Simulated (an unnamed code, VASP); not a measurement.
## Two plane-wave programs on ZrS2

```
CELL_PARAMETERS angstrom
6.32466 0.00000 0.00000
-3.16233 5.47732 0.00000
0.00000 0.00000 24.30000
ATOMIC_POSITIONS crystal
S 0.50000 0.33333 0.57287
S 0.16317 0.66497 0.57285
S 0.83152 0.99649 0.57285
S 0.16629 0.99967 0.69110
S 0.83160 0.33023 0.69111
S 0.49686 0.66495 0.69111
Zr 0.16491 0.33163 0.63152
Zr 0.83159 0.66495 0.63302
Zr 0.49826 0.99828 0.63164
```

Alike in both runs: task single point; functional PBEsol; dispersion D4; k mesh 6 × 6 × 1; occupations gaussian, width 0.04 eV; no spin polarisation.

|  | VASP | unnamed code |
| --- | --- | --- |
| version | VASP 6.6.1 | unnamed code |
| potentials or method | VASP PAW PBE potentials, release 64 (S, Zr_sv), cutoff 400 eV | scalar-relativistic, plane waves, PAW |
| valence electrons in the cell | 72 | 72 |

The unnamed code gave:

```
gap on the k mesh at the Fermi level (eV) : 1.11
least direct gap on the mesh (eV)         : 1.58
rms of the force components (eV/Å)        : 0.016
```

Question: What did VASP give for the same quantities?

Answer: gap on the k mesh at the Fermi level (eV): 1.11; least direct gap on the mesh (eV): 1.59; rms of the force components (eV/Å): 0.017.

VASP's potentials were made for PBE, not for PBEsol, and the unnamed code warns of the same on its side.

Time and hardware:

|  | VASP | unnamed code |
| --- | --- | --- |
| wall time | not given | 31 s |
| run on | 1 core | 2 threads |
| processor | Intel Xeon 8259CL | AMD EPYC 7R13 (Zen 3) |
| launch command | `mpirun -np 1 vasp_std > vasp.out` | `dft run input.yaml --threads 2 --pin off --max-ram 22528MiB --backend cpu --events-out ev --progress --plain --runs-dir out` |

Each time is that of a single run on a shared host, so it is rough. A run may also have computed things that aren't shown. The unnamed code was a development build.
